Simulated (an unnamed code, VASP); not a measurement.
## Two plane-wave programs on KZnWO4

```xyz
7
Lattice="0.0000 4.3619 4.3619 4.3619 0.0000 4.3619 4.3619 4.3619 0.0000" Properties=species:S:1:pos:R:3 pbc="T T T"
K     6.5429    6.5429    6.5429
Zn    0.0000    0.0000    0.0000
W     2.1810    2.1810    2.1810
O     1.1383    1.1383    1.1383
O     3.2236    3.2236    1.1383
O     3.2236    1.1383    3.2236
O     1.1383    3.2236    3.2236
```

Alike in both runs: functional PBE; k mesh 8 × 8 × 8; occupations gaussian, width 0.1 eV; no spin polarisation.

The unnamed code relaxed the structure, and its values are those at the end. VASP's run is a single point on that final structure, the one shown.

|  | VASP | unnamed code |
| --- | --- | --- |
| version | VASP 6.6.1 | unnamed code |
| potentials or method | VASP PAW PBE potentials, release 64 (K_sv, Zn, W_sv, O_h) | scalar-relativistic, plane waves, PAW |
| plane-wave cutoff (eV) | 1340 | 420 |
| valence electrons in the cell | 59 | 59 |

The unnamed code gave:

* gap on the k mesh at the Fermi level (eV): none
* pressure (GPa): 0.0
* rms of the force components (eV/Å): 0.001

Problem. What did VASP give for the same quantities?

Solution. gap on the k mesh at the Fermi level (eV): none; pressure (GPa): 0.8; rms of the force components (eV/Å): 0.099.

A gap of «none» marks a metal or a gap that the smearing closes. With one functional, cell and mesh, what is left measures potentials, basis and numerics.

Neither program's run includes spin-orbit coupling.

Time and hardware:

- unnamed code: 90 s of wall time on 1 thread of an Arm Neoverse V1, started by `dft run input.yaml --threads 1 --pin off --max-ram 2560MiB --backend cpu --events-out ev --progress --plain --runs-dir out`.

Each run was timed once on a host shared with other jobs, which can slow it. The unnamed code's time covers its whole relaxation, of 5 steps. The unnamed code was a development build.
